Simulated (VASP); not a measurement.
Crystal: TiC.

```
Ti C
1.0
     0.00000    2.15930    2.15930
     2.15930    0.00000    2.15930
     2.15930    2.15930    0.00000
Ti C
1 1
Direct
  0.00000 0.00000 0.00000
  0.50000 0.50000 0.50000
```

| Item | Value |
| --- | --- |
| Program | VASP 6.6.1 |
| Task | relaxation of cell and atoms |
| Functional | revPBE |
| Dispersion | D3(BJ) |
| Potentials or basis | VASP PAW PBE potentials, release 64 (Ti_sv, C) |
| Cutoff | 600 eV |
| k mesh | 13 × 13 × 13 |
| Occupations | fermi-dirac, width 0.1 eV |
| Spin | no spin polarisation |

At the start: pressure -8.4 GPa; volume 10.07 Å³/atom.

Task: Where does the relaxation end?

Result: Over 3 steps the energy falls by 9.0 meV/atom and the volume is 9.74 Å³/atom (-3.3 %); space group Fm-3m (No. 225, to 0.1 Å) before and after.

Step by step:
| step | energy change (eV) | largest force (eV/Å) | pressure (GPa) | volume (Å³) |
| --- | --- | --- | --- | --- |
| 1 | 0.0000 | 0.0000 | -8.42 | 20.14 |
| 2 | 0.0145 | 0.0000 | 12.87 | 18.63 |
| 3 | -0.0180 | 0.0000 | -0.08 | 19.48 |

Final structure:
```
Ti C
1.0
     0.00000    2.13550    2.13550
     2.13550    0.00000    2.13550
     2.13550    2.13550    0.00000
Ti C
1 1
Direct
  0.00000 0.00000 0.00000
  0.50000 0.50000 0.50000
```

Caveat: the PAW data sets were made with another functional, which shifts forces and pressure a little.

Run time: the revPBE+D3(BJ) cell relaxation behind this (2 atoms in its input) took 36 s of wall time on one MPI rank of Intel Xeon 8481C. Launch command: `mpirun -np 1 vasp_std > vasp.out`. The host was shared with other jobs, which can slow a run.
